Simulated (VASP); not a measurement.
# BN (Cmcm) in VASP: single point with HSE06

Aim: the single point of BN with HSE06.

Everything below comes from runs of VASP 6.6.1. Logs are shortened: lines on timing, memory, paths and dates and some standing lists are left out, and cuts for length are marked.

**1. The cell of the first run**

The typed cell holds 36 atoms: a = 7.465 Å, b = 7.465 Å, c = 6.495 Å, α = 90.00°, β = 90.00°, γ = 120.00°.

**2. Single point, HSE06**

Contents of POSCAR:

```
BN
1.0
    7.4650312800      0.0000000000      0.0000000000
   -3.7325156400      6.4649067300      0.0000000000
    0.0000000000      0.0000000000      6.4954828800
B N
18 18
Direct
    0.1111968464      0.2221364869      0.2500000000
    0.2221364869      0.1111968464      0.7500000000
    0.1111968464      0.5554698202      0.2500000000
    0.2221364869      0.4445301798      0.7500000000
    0.1111968464      0.8888031536      0.2500000000
    0.2221364869      0.7778635131      0.7500000000
    0.4445301798      0.2221364869      0.2500000000
    0.5554698202      0.1111968464      0.7500000000
    0.4445301798      0.5554698202      0.2500000000
    0.5554698202      0.4445301798      0.7500000000
    0.4445301798      0.8888031536      0.2500000000
    0.5554698202      0.7778635131      0.7500000000
    0.7778635131      0.2221364869      0.2500000000
    0.8888031536      0.1111968464      0.7500000000
    0.7778635131      0.5554698202      0.2500000000
    0.8888031536      0.4445301798      0.7500000000
    0.7778635131      0.8888031536      0.2500000000
    0.8888031536      0.7778635131      0.7500000000
    0.1114069253      0.2219264080      0.7500000000
    0.2219264080      0.1114069253      0.2500000000
    0.1114069253      0.5552597413      0.7500000000
    0.2219264080      0.4447402587      0.2500000000
    0.1114069253      0.8885930747      0.7500000000
    0.2219264080      0.7780735920      0.2500000000
    0.4447402587      0.2219264080      0.7500000000
    0.5552597413      0.1114069253      0.2500000000
    0.4447402587      0.5552597413      0.7500000000
    0.5552597413      0.4447402587      0.2500000000
    0.4447402587      0.8885930747      0.7500000000
    0.5552597413      0.7780735920      0.2500000000
    0.7780735920      0.2219264080      0.7500000000
    0.8885930747      0.1114069253      0.2500000000
    0.7780735920      0.5552597413      0.7500000000
    0.8885930747      0.4447402587      0.2500000000
    0.7780735920      0.8885930747      0.7500000000
    0.8885930747      0.7780735920      0.2500000000
```

Contents of INCAR.step1:

```
SYSTEM = BN
  PREC = Accurate
  ENCUT = 520
  EDIFF = 1E-5
  ISMEAR = -1
  SIGMA = 0.01
  LREAL = Auto
  LASPH = .TRUE.
  NELM = 60
  ALGO = Normal
  ISIF = 2
  LWAVE = .TRUE.
  LCHARG = .FALSE.
  NBANDS = 96
  GGA = PE
```

Contents of INCAR.step2:

```
SYSTEM = BN
  PREC = Accurate
  ENCUT = 520
  EDIFF = 1E-7
  ISMEAR = -1
  SIGMA = 0.01
  LREAL = Auto
  LASPH = .TRUE.
  NELM = 60
  ALGO = Normal
  ISIF = 2
  LWAVE = .FALSE.
  LCHARG = .FALSE.
  GGA = PE
  LHFCALC = .TRUE.
  HFSCREEN = 0.2079
  PRECFOCK = Fast
  NBANDS = 96
  ISTART = 1
```

Contents of KPOINTS:

```
Automatic mesh
0
Gamma
  1 1 1
  0.25 0.25 0.25
```

Potentials or basis: VASP PAW PBE potentials, release 64 (B, N).

Command:

```sh
> cat potpaw_PBE.64/B/POTCAR potpaw_PBE.64/N/POTCAR > POTCAR
> cp INCAR.step1 INCAR
> mpirun -np 1 vasp_std > vasp.out
> cp INCAR.step2 INCAR
> mpirun -np 1 vasp_std > vasp.out
```

OUTCAR:

```text
SYSTEM = BN
   PREC = Accurate
   ENCUT = 520
   EDIFF = 1E-7
   ISMEAR = -1
   LREAL = Auto
   LASPH = .TRUE.
   NELM = 60
   ISIF = 2
   GGA = PE
   LHFCALC = .TRUE.
   HFSCREEN = 0.2079
   PRECFOCK = Fast
   ISTART = 1

 ion  position               nearest neighbor table
   1  0.111  0.222  0.250-  20 1.43  32 1.44  22 1.44
   2  0.222  0.111  0.750-  19 1.43  23 1.44  25 1.44
   3  0.111  0.555  0.250-  22 1.43  34 1.44  24 1.44
   4  0.222  0.445  0.750-  21 1.43  27 1.44  19 1.44
   5  0.111  0.889  0.250-  24 1.43  36 1.44  20 1.44
   6  0.222  0.778  0.750-  23 1.43  29 1.44  21 1.44
[... 28 lines left out ...]
  35  0.778  0.889  0.750-  18 1.43  14 1.44  12 1.44
  36  0.889  0.778  0.250-  17 1.43   5 1.44  15 1.44

  LATTYP: Found a hexagonal cell.
 ALAT       =     7.4650312800
 C/A-ratio  =     0.8701213212

  Lattice vectors:

 A1 = (   7.4650312800,   0.0000000000,   0.0000000000)
 A2 = (  -3.7325156400,   6.4649067300,   0.0000000000)
 A3 = (   0.0000000000,   0.0000000000,   6.4954828800)

Analysis of symmetry for initial positions (statically):
=====================================================================
 Subroutine PRICEL returns following result:

  LATTYP: Found a hexagonal cell.
 ALAT       =     2.4883437605
 C/A-ratio  =     2.6103639630

  Lattice vectors:

 A1 = (   2.4883437605,   0.0000000000,   0.0000000000)
 A2 = (  -1.2441718799,   2.1549689098,   0.0000000000)
 A3 = (   0.0000000000,   0.0000000000,   6.4954828800)

   9 primitive cells build up your supercell.

 Routine SETGRP: Setting up the symmetry group for a
 hexagonal supercell.

 Subroutine GETGRP returns: Found  8 space group operations
 (whereof  4 operations were pure point group operations)
 out of a pool of 24 trial point group operations.

The static configuration has the point symmetry C_2h.
 The point group associated with its full space group is D_2h.

Analysis of symmetry for dynamics (positions and initial velocities):
=====================================================================
 Subroutine PRICEL returns following result:

  LATTYP: Found a hexagonal cell.
 ALAT       =     2.4883437605
 C/A-ratio  =     2.6103639630

  Lattice vectors:

 A1 = (   2.4883437605,   0.0000000000,   0.0000000000)
 A2 = (  -1.2441718799,   2.1549689098,   0.0000000000)
 A3 = (   0.0000000000,   0.0000000000,   6.4954828800)

   9 primitive cells build up your supercell.

 Routine SETGRP: Setting up the symmetry group for a
 hexagonal supercell.

 Subroutine GETGRP returns: Found  8 space group operations
 (whereof  4 operations were pure point group operations)
 out of a pool of 24 trial point group operations.

The dynamic configuration has the point symmetry C_2h.
 The point group associated with its full space group is D_2h.

 Subroutine INISYM returns: Found  8 space group operations
 (whereof  4 operations are pure point group operations),
 and found     9 'primitive' translations

----------------------------------------------------------------------------------------

                                     Primitive cell

  volume of cell :      34.8308

  direct lattice vectors                    reciprocal lattice vectors
     2.488343760  0.000000000  0.000000000     0.401873735  0.232021909  0.000000000
    -1.244171880  2.154968910  0.000000000     0.000000000  0.464043818  0.000000000
     0.000000000  0.000000000  6.495482880     0.000000000  0.000000000  0.153953142

  length of vectors
     2.488343760  2.488343760  6.495482880     0.464043818  0.464043818  0.153953142

  position of ions in fractional coordinates (direct lattice)
     0.333590539  0.666409461  0.250000000
     0.666409461  0.333590539  0.750000000
     0.334220776  0.665779224  0.750000000
     0.665779224  0.334220776  0.250000000

  ion indices of the primitive-cell ions
   primitive index   ion index
                 1           1
                 2           2
                 3          19
                 4          20

----------------------------------------------------------------------------------------

 KPOINTS: Automatic mesh

Automatic generation of k-mesh.
 Grid dimensions read from file:
 generate k-points for:    1    1    1

 Generating k-lattice:

  Cartesian coordinates                     Fractional coordinates (reciprocal lattice)
     0.133957912  0.077340636  0.000000000     1.000000000  0.000000000  0.000000000
     0.000000000  0.154681273  0.000000000     0.000000000  1.000000000  0.000000000
     0.000000000  0.000000000  0.153953142     0.000000000  0.000000000  1.000000000

  Length of vectors
     0.154681273  0.154681273  0.153953142

  Shift w.r.t. Gamma in fractional coordinates (k-lattice)
     0.250000000  0.250000000  0.250000000

 Subroutine IBZKPT returns following result:
 ===========================================

 Found      2 irreducible k-points:

 Following reciprocal coordinates:
            Coordinates               Weight
  0.250000  0.250000  0.250000      4.000000
 -0.250000  0.500000  0.250000      8.000000
   k-points           NKPTS =      2   k-points in BZ     NKDIM =     12   number of bands    NBANDS=     96
   number of dos      NEDOS =    301   number of ions     NIONS =     36
   total plane-waves  NPLWV = 150528
   dimension x,y,z NGX =    56 NGY =   56 NGZ =   48
   dimension x,y,z NGXF=   112 NGYF=  112 NGZF=   96
   ions per type =              18  18
   NGX,Y,Z   is equivalent  to a cutoff of  12.47, 12.47, 12.29 a.u.
   NGXF,Y,Z  is equivalent  to a cutoff of  24.94, 24.94, 24.57 a.u.
 SYSTEM =  BN
   PREC   = accura    normal or accurate (medium, high low for compatibility)
   ISTART =      1    job   : 0-new  1-cont  2-samecut
   ICHARG =      0    charge: 1-file 2-atom 10-const
   ISPIN  =      1    spin polarized calculation?
   LNONCOLLINEAR =      F non collinear calculations
   LSORBIT =      F    spin-orbit coupling
   LASPH  =      T    aspherical Exc in radial PAW
   ENCUT  =  520.0 eV  38.22 Ry    6.18 a.u.  13.88 13.88 12.08*2*pi/ulx,y,z
   NELM   =     60;   NELMIN=  2; NELMDL=  0     # of ELM steps
   EDIFF  = 0.1E-06   stopping-criterion for ELM
   LREAL  =      T    real-space projection
   EDIFFG = 0.1E-05   stopping-criterion for IOM
   NSW    =      0    number of steps for IOM
   IBRION =     -1    ionic relax: 0-MD 1-quasi-New 2-CG
   NFREE  =      0    steps in history (QN), initial steepest desc. (CG)
   ISIF   =      2    stress and relaxation
   ISYM   =      3    0-nonsym 1-usesym 2-fastsym
   POTIM  = 0.5000    time-step for ionic-motion
   TEBEG  =    0.0;   TEEND  =   0.0 temperature during run
   PSTRESS=    0.0 pullay stress
   NELECT =     144.0000    total number of electrons
   NUPDOWN=      -1.0000    fix difference up-down
   EMIN   =  10.00;   EMAX   =-10.00  energy-range for DOS
   EFERMI =   0.00;   METHOD = LEGACY
   ISMEAR =    -1;   SIGMA  =   0.01  broadening in eV -4-tet -1-fermi 0-gaus
   EFERMI_NEDOS =   21; number of points for ismear=-14 and -15
   IALGO  =     38    algorithm
   IMIX   =      1    mixing-type and parameters
     AMIX     =   0.40;   BMIX     =  1.00
     AMIX_MAG =   1.60;   BMIX_MAG =  1.00
  volume/ion in A,a.u.               =       8.71        58.76
  Fermi-wavevector in a.u.,A,eV,Ry     =   1.263166  2.387038 21.709310  1.595589
  Thomas-Fermi vector in A             =   2.396537
   LORBIT       =      0    0 simple, 1 ext, 2 COOP (PROOUT), +10 PAW based schemes
   GGA     = PE    functional components
   LHFCALC =     T    Hartree Fock is set to
   PRECFOCK=fast      Normal, Fast or Accurate (Low or Medium for compatibility)
   ENCUT4O =  -1.0   cutoff for four orbital integrals eV
   NKREDX  =     1    reduce k-point grid by
   NKREDY  =     1    reduce k-point grid by
   NKREDZ  =     1    reduce k-point grid by
   AEXX    =    0.2500 exact exchange contribution
   HFSCREEN=    0.2079 screening length (either q_TF or 0.3 A-1)
   HFSCREENC=   0.2079 screening length for correlation (either q_TF or 0.3 A-1)
   ENCUTFOCK=  -1.0 apply spherical cutoff to Coloumb kernel
   IVDW    =     0    specifies the selected vdW correction
   LEPSILON=     F    determine dielectric tensor
   LRPA    =     F    only Hartree local field effects (RPA)
 non-spin polarized calculation
  energy-cutoff  :      520.00
  volume of cell :      313.48
 maximum number of plane-waves:      8452
  NGX = 30; NGY = 30; NGZ = 28

 number of electron     144.0000001 magnetization

 Free energy of the ion-electron system (eV)
  ---------------------------------------------------
  ext. energy  EPLUGINS =         0.00000000
  ---------------------------------------------------
  free energy    TOTEN  =      -367.49895983 eV

  energy without entropy =     -367.49895983  energy(sigma->0) =     -367.49895983

 E-fermi :   1.7098     XC(G=0):  -8.4662

 val. band max:        1.4372416823   @ k =   0.2500   0.2500   0.2500
 cond. band min:       7.6262698752   @ k =   0.2500   0.2500   0.2500
 fundamental gap:      6.1890281929
 Fermi energy:         1.7098328414

 k-point     1 :       0.2500    0.2500    0.2500
  band No.  band energies     occupation
      1     -17.5428      2.00000
      2     -17.2978      2.00000
      3     -16.9718      2.00000
      4     -16.9718      2.00000
      5     -16.7432      2.00000
      6     -16.7432      2.00000
[... 76 lines left out ...]
     83       9.9304      0.00000
     84      10.4580      0.00000

 k-point     2 :      -0.2500    0.5000    0.2500
  band No.  band energies     occupation
      1     -17.5438      2.00000
      2     -17.2988      2.00000
      3     -16.9728      2.00000
      4     -16.9703      2.00000
      5     -16.7443      2.00000
      6     -16.7415      2.00000
[... 76 lines left out ...]
     83       9.9650      0.00000
     84      10.4771      0.00000
 [bands above 84 left out]

------------------------ aborting loop because EDIFF is reached ----------------------------------------

  FORCE on cell =-STRESS in cart. coord.  units (eV):
  Direction    XX          YY          ZZ          XY          YZ          ZX
  --------------------------------------------------------------------------------------
  -------------------------------------------------------------------------------------
  Total        7.6606071      8.5167709      5.8032038      0.7414596     -0.0000000      0.0000000
  in kB       39.1533057     43.5291523     29.6601312      3.7895943     -0.0000000      0.0000000
  external PRESSURE =      37.4475297 kB  Pullay stress =       0.0000000 kB

 VOLUME and BASIS-vectors are now :
 -----------------------------------------------------------------------------
  energy-cutoff  :      520.00
  volume of cell :      313.48
      direct lattice vectors                 reciprocal lattice vectors
     7.465031280  0.000000000  0.000000000     0.133957912  0.077340636  0.000000000
    -3.732515640  6.464906730  0.000000000     0.000000000  0.154681273  0.000000000
     0.000000000  0.000000000  6.495482880     0.000000000  0.000000000  0.153953142

 POSITION                                       TOTAL-FORCE (eV/Angst)
 -----------------------------------------------------------------------------------
      0.00096      1.43609      1.62387        -0.191639      0.110643      0.000000
      1.24321      0.71888      4.87161         0.191639     -0.110643      0.000000
     -1.24321      3.59106      1.62387        -0.191639      0.110643      0.000000
     -0.00096      2.87385      4.87161         0.191639     -0.110643      0.000000
     -2.48738      5.74603      1.62387        -0.191639      0.110643      0.000000
     -1.24513      5.02882      4.87161         0.191639     -0.110643      0.000000
[... 28 lines left out ...]
      2.49166      5.74467      4.87161        -0.192455      0.111114     -0.000000
      3.72920      5.03017      1.62387         0.192455     -0.111114     -0.000000
 -----------------------------------------------------------------------------------
    total drift:                               -0.000000      0.000000      0.000000

  FREE ENERGIE OF THE ION-ELECTRON SYSTEM (eV)
  ---------------------------------------------------
  free  energy   TOTEN  =      -367.4989598304 eV

  energy  without entropy=     -367.4989598304  energy(sigma->0) =     -367.49895983
```

Wall time 37 min (1 thread of Intel Xeon Platinum 8488C (Sapphire Rapids), shared host); peak memory 0.57 GiB.

What came out:

```
Free energy            : -367.4990 eV
Pressure               : 3.7 GPa
Largest force          : 0.222 eV/Å
Band gap on the k mesh : 6.19 eV
```

Forces on the atoms (eV/Å):
```
B   -0.192  0.111  0.000
B    0.192 -0.111  0.000
B   -0.192  0.111  0.000
B    0.192 -0.111  0.000
B   -0.192  0.111  0.000
B    0.192 -0.111  0.000
B   -0.192  0.111  0.000
B    0.192 -0.111  0.000
B   -0.192  0.111  0.000
B    0.192 -0.111  0.000
B   -0.192  0.111  0.000
B    0.192 -0.111  0.000
B   -0.192  0.111  0.000
B    0.192 -0.111  0.000
B   -0.192  0.111  0.000
B    0.192 -0.111  0.000
B   -0.192  0.111  0.000
B    0.192 -0.111  0.000
N   -0.192  0.111  0.000
N    0.192 -0.111  0.000
N   -0.192  0.111  0.000
N    0.192 -0.111  0.000
N   -0.192  0.111  0.000
N    0.192 -0.111  0.000
N   -0.192  0.111  0.000
N    0.192 -0.111  0.000
N   -0.192  0.111  0.000
N    0.192 -0.111  0.000
N   -0.192  0.111  0.000
N    0.192 -0.111  0.000
N   -0.192  0.111  0.000
N    0.192 -0.111  0.000
N   -0.192  0.111  0.000
N    0.192 -0.111  0.000
N   -0.192  0.111  0.000
N    0.192 -0.111  0.000
```

Stress tensor (GPa, compression positive):
```
3.92 0.38 0.00
0.38 4.35 0.00
0.00 0.00 2.97
```

Levels at points of the mesh, in eV from the valence-band top:
| k point | band 68 | band 69 | band 70 | band 71 | band 72 | band 73 | band 74 | band 75 | band 76 | band 77 |
| --- | --- | --- | --- | --- | --- | --- | --- | --- | --- | --- |
| (0.25, 0.25, 0.25) | -0.69 | -0.41 | -0.36 | -0.36 | 0.00 | 6.19 | 6.27 | 6.27 | 6.98 | 7.34 |

Caveat: the cell stands under pressure; the PAW data sets were made with another functional, which shifts forces and pressure a little; a shifted mesh leaves out Γ, where band edges can lie; this functional lacks dispersion, which binds layers or chains, so the pressure and a relaxed spacing across them are unreliable. A k mesh can miss the band edges.
